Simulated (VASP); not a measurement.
Input of a VASP 6.6.1 run:

Contents of INCAR:

```
ALGO = Normal
EDIFF = 1E-6
ENCUT = 520
GGA = PS
ISIF = 2
ISMEAR = 0
LASPH = True
LCHARG = False
LREAL = False
LWAVE = False
NBANDS = 72
NELM = 80
PREC = Accurate
SIGMA = 0.15
```

KPOINTS

```
k-points
0
Gamma
  9 9 5
```

POSCAR

```
Ta4N3
1.0
   -4.3571443853      0.0000000000      0.0000000000
    0.0000000000     -4.3571443853      0.0000000000
   -1.3071433156      0.0000000000      8.5453519637
Ta N
8 6
Direct
    0.3141200000      0.0000000000      0.6196000000
   -0.0358800000      0.5000000000      0.1196000000
   -0.2641061233      0.0000000000      0.8803537444
    0.3858938767      0.5000000000      0.3803537444
    0.4641200000      0.0000000000      0.1196000000
   -0.1858800000      0.5000000000      0.6196000000
    0.2423461233      0.5000000000      0.8588462556
    0.8923461233      1.0000000000      0.3588462556
    0.3891200000      1.0000000000      0.3696000000
   -0.2608800000      0.5000000000      0.8696000000
   -0.1858800000      0.0000000000      0.6196000000
    0.4641200000      0.5000000000      0.1196000000
    0.8891200000      0.5000000000      0.3696000000
    0.2391200000      0.0000000000      0.8696000000
```

Potentials or basis: VASP PAW PBE potentials, release 64 (Ta_pv, N).

The run is started by

```sh
$ cat potpaw_PBE.64/Ta_pv/POTCAR potpaw_PBE.64/N/POTCAR > POTCAR
$ mpirun -np 1 vasp_std > vasp.out
```

(1) Predict the pressure.

(2) Estimate the band gap on the k mesh.

(3) What does it give for the largest force?

Results:

(1) 10.3 GPa.

(2) zero (bands 59 and 60 overlap by 1.32 eV).

(3) 9.165 eV/Å.

Caveat: the cell differs from its parent crystal (the part above a cut slid along it); the stress differs along the axes, from -1 to 32 GPa; the PAW data sets were made with another functional, which shifts forces and pressure a little; spin-orbit coupling is left out, which moves the levels of the heavy elements.

Cost: the PBEsol single point behind this (14 atoms in its input) took 12 min of wall time on one MPI rank of Intel Xeon 6975P-C (Granite Rapids). The host was shared with other jobs, which can slow a run.
